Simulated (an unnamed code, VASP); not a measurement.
**Two plane-wave programs on Si5F**

INCAR

```
PREC = Accurate
ENCUT = 520
EDIFF = 1E-6
ISMEAR = 0
SIGMA = 0.1
LREAL = False
LASPH = True
NELM = 150
ALGO = Normal
ISIF = 2
LWAVE = False
LCHARG = False
ISPIN = 2
MAGMOM = 0 0 0 0 0 1
LORBIT = 11
GGA = PE
NBANDS = 26
```

KPOINTS

```
Automatic mesh
0
Gamma
  6 6 4
```

File POSCAR:

```
Si5F
1.0
    4.9831426900      0.0000000000      0.0000000000
   -2.4915713400      4.3155281600      0.0000000000
    0.0000000000      0.0000000000      4.0356949100
Si F
5 1
Direct
    0.3333333300      0.6666666700      0.2703516400
    0.6666666700      0.3333333300      0.2703516400
    0.6666666700      0.3333333300      0.7296483600
    0.3333333300      0.6666666700      0.7296483600
    0.0000000000      0.0000000000      0.0000000000
    0.0000000000      0.0000000000      0.5000000000
```

Input for the unnamed code:

```yaml
crystal:
  lattice:
    - [4.98314269, 0.0, 0.0]
    - [-2.49157134, 4.31552816, 0.0]
    - [0.0, 0.0, 4.03569491]
  atoms:
    - { symbol: Si, position: [0.33333333, 0.66666667, 0.27035164] }
    - { symbol: Si, position: [0.66666667, 0.33333333, 0.27035164] }
    - { symbol: Si, position: [0.66666667, 0.33333333, 0.72964836] }
    - { symbol: Si, position: [0.33333333, 0.66666667, 0.72964836] }
    - { symbol: Si, position: [0.0, 0.0, 0.0] }
    - { symbol: F, position: [0.0, 0.0, 0.5], spin: 1.0 }
basis:
  ecutwfc: 420
kpoints:
  mp_grid: { grid: [6, 6, 4] }
hamiltonian:
  xc: pbe
scf:
  occupations: { method: gaussian, width: 0.1 }
  lower_state_search: "off"
output:
  forces: true
  stress: true
  eigenvalues: true
  populations: true
magnetization:
  spin_polarized: true
```

Alike in both runs: task single point; functional PBE; k mesh 6 × 6 × 4; occupations gaussian, width 0.1 eV; collinear spin.

|  | VASP | unnamed code |
| --- | --- | --- |
| version | VASP 6.6.1 | unnamed code |
| potentials or method | VASP PAW PBE potentials, release 64 (Si, F) | scalar-relativistic, plane waves, PAW |
| plane-wave cutoff (eV) | 520 | 420 |
| valence electrons in the cell | 27 | 27 |

|  | VASP | unnamed code | unnamed code less VASP |
| --- | --- | --- | --- |
| gap on the k mesh at the Fermi level (eV) | none | none | - |
| rms of the force components (eV/Å) | 4.401 | 4.444 | +0.0428 |
| net moment per atom (μB) | 0.00 | 0.00 | 0.000 |

Atom by atom the forces differ by 0.043 eV/Å (rms over components). A gap of «none» marks a metal or a gap that the smearing closes. The unnamed code's warnings: seeded moment not kept.

The k mesh is coarse, so the values compare programs but aren't converged.

Cost of the runs:

- unnamed code: 18 s of wall time on 1 thread of an Arm Neoverse N1, started by `dft run input.yaml --threads 1 --pin off --max-ram 2048MiB --backend cpu --events-out ev --progress --plain --runs-dir out`.

Each run was timed once on a host shared with other jobs, which can slow it. A run may also have computed things that aren't shown. The unnamed code was a development build. These times show the scale of the cost.
